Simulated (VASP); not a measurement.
# CsPbBr3: single point with HSE06

Crystal: CsPbBr3.

```xyz
40
Lattice="11.6016 0.0000 0.0000 0.0000 11.6016 0.0000 0.0000 0.0000 11.6016" Properties=species:S:1:pos:R:3 pbc="T T T"
Cs    0.2408   11.1892    0.0032
Cs   11.3552    0.4159    5.7987
Cs    0.4055    5.5591   11.5989
Cs   11.1875    6.0478    5.8020
Cs    6.2033   11.3640   11.6008
Cs    5.3919    0.2399    5.8034
Cs    6.0407    5.4004    0.0005
Cs    5.5622    6.2005    5.7981
Pb    2.8990    2.9003    2.8982
Pb    2.8995    2.9012    8.7022
Pb    2.9009    8.7010    2.9010
Pb    2.9007    8.7015    8.7002
Pb    8.6990    2.9035    2.9010
Pb    8.6988    2.9037    8.7011
Pb    8.7025    8.7050    2.9021
Pb    8.7026    8.7057    8.6999
Br    2.3986    2.5182    0.0002
Br    3.3880    3.2756    5.7981
Br    3.2793    9.1771   11.5999
Br    2.5237    8.2267    5.8017
Br    9.0777    3.3980   11.5992
Br    8.3142    2.4086    5.8012
Br    8.2234    8.3225    0.0012
Br    9.1952    9.0833    5.7990
Br   11.5985    3.3991    3.3532
Br   11.5998    3.3994    8.2541
Br    0.0025    8.1974    2.4573
Br    0.0007    8.1974    9.1403
Br    5.8007    2.4058    2.4457
Br    5.7993    2.4027    9.1510
Br    5.8001    9.2057    3.3450
Br    5.8010    9.2065    8.2635
Br    2.4020   11.6016    3.3398
Br    2.3998    0.0017    8.2561
Br    3.3994    5.8001    2.4633
Br    3.4020    5.7993    9.1442
Br    9.2024    0.0032    2.4558
Br    9.2063    0.0027    9.1509
Br    8.2051    5.8045    3.3475
Br    8.2025    5.8066    8.2516
```

| Item | Value |
| --- | --- |
| Program | VASP 6.6.1 |
| Task | single point |
| Functional | HSE06 |
| Potentials or basis | VASP PAW PBE potentials, release 64 (Cs_sv, Pb_d, Br) |
| Cutoff | 520 eV |
| k mesh | 1 × 1 × 1 |
| Occupations | fermi-dirac, width 0.05 eV |
| Spin | no spin polarisation |
| Dipole correction | no |
| Grid for exact exchange (PRECFOCK) | Fast |
| Further INCAR settings | LREAL = Auto; ALGO = Normal; EDIFF = 1e-06; NBANDS = 202 |
| Share of exact exchange | 0.25 |
| Screening parameter | 0.2079 1/Å |

| Item | Value |
| --- | --- |
| Pressure | 2.1 GPa |
| Largest force | 0.252 eV/Å |
| Band gap on the k mesh | 2.66 eV |

Forces on the atoms (eV/Å):
```
Cs  -0.012  0.033 -0.002
Cs   0.026 -0.041  0.001
Cs  -0.036  0.019  0.001
Cs   0.050 -0.017  0.000
Cs  -0.034  0.002  0.001
Cs   0.032 -0.016 -0.001
Cs  -0.015  0.040  0.001
Cs   0.004 -0.029  0.001
Pb   0.003  0.000  0.008
Pb   0.001 -0.004 -0.005
Pb  -0.003  0.003 -0.003
Pb  -0.002  0.003  0.003
Pb   0.006 -0.005 -0.005
Pb   0.005 -0.003  0.002
Pb  -0.006  0.005 -0.006
Pb  -0.005  0.006  0.003
Br  -0.177 -0.164 -0.008
Br   0.175  0.161  0.011
Br   0.169  0.180  0.007
Br  -0.167 -0.189 -0.006
Br   0.162  0.176  0.009
Br  -0.171 -0.176 -0.007
Br  -0.176 -0.161 -0.007
Br   0.177  0.172  0.008
Br   0.012  0.175  0.155
Br   0.007  0.177 -0.155
Br  -0.018 -0.178 -0.149
Br  -0.012 -0.182  0.151
Br  -0.013 -0.172 -0.155
Br  -0.008 -0.174  0.153
Br   0.016  0.173  0.148
Br   0.010  0.177 -0.152
Br  -0.185 -0.005  0.154
Br  -0.177 -0.011 -0.153
Br   0.186  0.007 -0.154
Br   0.179  0.012  0.150
Br   0.178  0.010 -0.155
Br   0.172  0.018  0.152
Br  -0.175 -0.008  0.155
Br  -0.174 -0.015 -0.153
```

Stress tensor (GPa, compression positive):
```
 2.08 -0.10  0.00
-0.10  2.08  0.00
 0.00  0.00  2.15
```

Levels at points of the mesh, in eV from the valence-band top:
| k point | band 173 | band 174 | band 175 | band 176 | band 177 | band 178 | band 179 | band 180 |
| --- | --- | --- | --- | --- | --- | --- | --- | --- |
| (0.00, 0.00, 0.00) | -0.74 | -0.71 | -0.71 | 0.00 | 2.66 | 2.70 | 2.72 | 3.05 |

Run time: 6.9 min on 1 × NVIDIA H100 80GB with 1 thread of Intel(R) Xeon(R) Platinum 8481C CPU @ 2.70GHz (Sapphire Rapids), on a shared host, peak memory 1.8 GiB.

Caveat: the k points lie up to 0.54 Å⁻¹ apart; the PAW data sets were made with another functional, which shifts forces and pressure a little; spin-orbit coupling is left out, which moves the levels of the heavy elements. A k mesh can miss the band edges.
